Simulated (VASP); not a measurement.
Wanted: the native input for a VASP 6.6.1 run.

```yaml
Task: relaxation of cell and atoms
Functional: r2SCAN
Dispersion: rVV10
Potentials_or_basis: VASP PAW PBE potentials, release 64 (Ba_sv, Te, H)
Cutoff: 600 eV
k_mesh: 4 × 4 × 4
Occupations: fermi-dirac, width 0.03 eV
Spin: no spin polarisation
Dipole_correction: no
Further_INCAR_settings: ALGO = Normal; EDIFF = 1e-06; IBRION = 2; EDIFFG = -0.01; NSW = 100; ISIF = 3
```

BaTeH6:

```
Ba Te H
1.0
     0.00000    4.51624    4.51624
     4.51624    0.00000    4.51624
     4.51624    4.51624    0.00000
Ba Te H
1 1 6
Cartesian
  4.5162 4.5162 4.5162
  0.0000 0.0000 0.0000
  1.9370 4.5162 4.5162
  7.0955 4.5162 4.5162
  4.5162 1.9370 4.5162
  4.5162 7.0955 4.5162
  4.5162 4.5162 1.9370
  4.5162 4.5162 7.0955
```

These files were run (other wordings do the same):

POSCAR

```
BaTeH6
1.0
    0.0000000000      4.5162414787      4.5162414787
    4.5162414787      0.0000000000      4.5162414787
    4.5162414787      4.5162414787      0.0000000000
Ba Te H
1 1 6
Direct
    0.5000000000      0.5000000000      0.5000000000
    0.0000000000      0.0000000000      0.0000000000
    0.7855507437      0.2144492563      0.2144492563
    0.2144492563      0.7855507437      0.7855507437
    0.2144492563      0.7855507437      0.2144492563
    0.7855507437      0.2144492563      0.7855507437
    0.2144492563      0.2144492563      0.7855507437
    0.7855507437      0.7855507437      0.2144492563
```

INCAR.step1

```
ALGO = Normal
EDIFF = 1E-4
ENCUT = 600
GGA = PE
ISMEAR = -1
LASPH = T
LCHARG = F
LREAL = F
LWAVE = T
NELM = 60
PREC = Accurate
SIGMA = 0.03
```

INCAR.step2

```
ALGO = Normal
BPARAM = 11.95
CPARAM = 0.0093
EDIFF = 1E-6
EDIFFG = -0.01
ENCUT = 600
IBRION = 2
ISIF = 3
ISMEAR = -1
ISTART = 1
IVDW_NL = 2
LASPH = T
LCHARG = F
LMIXTAU = T
LREAL = F
LUSE_VDW = T
LWAVE = F
METAGGA = R2SCAN
NELM = 60
NSW = 100
PREC = Accurate
SIGMA = 0.03
```

KPOINTS

```
k-points
0
Gamma
  4 4 4
```

Potentials or basis: VASP PAW PBE potentials, release 64 (Ba_sv, Te, H).

Run with:

```bash
$ cat potpaw_PBE.64/Ba_sv/POTCAR potpaw_PBE.64/Te/POTCAR potpaw_PBE.64/H/POTCAR > POTCAR
$ cp INCAR.step1 INCAR
$ mpirun -np 1 vasp_std > vasp.out
$ cp INCAR.step2 INCAR
$ mpirun -np 1 vasp_std > vasp.out
```

Results of the run:

```yaml
Relaxed_volume: 23.50 Å³/atom
Relaxed_cell: a = 6.430 Å, b = 6.430 Å, c = 6.430 Å, α = 60.00°, β = 60.00°, γ = 60.00°
Space_group_after_relaxing_to_0.1_Å: Fm-3m (No. 225)
Energy_gained_by_relaxing: 1.4 meV/atom
Ionic_steps: 4
Pressure_after_relaxing: 0.0 GPa
Band_gap_on_the_k_mesh: 1.58 eV (least direct gap 1.95 eV)
```

Caveat: the PAW data sets were made with another functional, which shifts forces and pressure a little; spin-orbit coupling is left out, which moves the levels of the heavy elements.

It took 18 min on 1 thread of Intel(R) Xeon(R) 6975P-C (Granite Rapids) (shared host), peak memory 1 GiB.
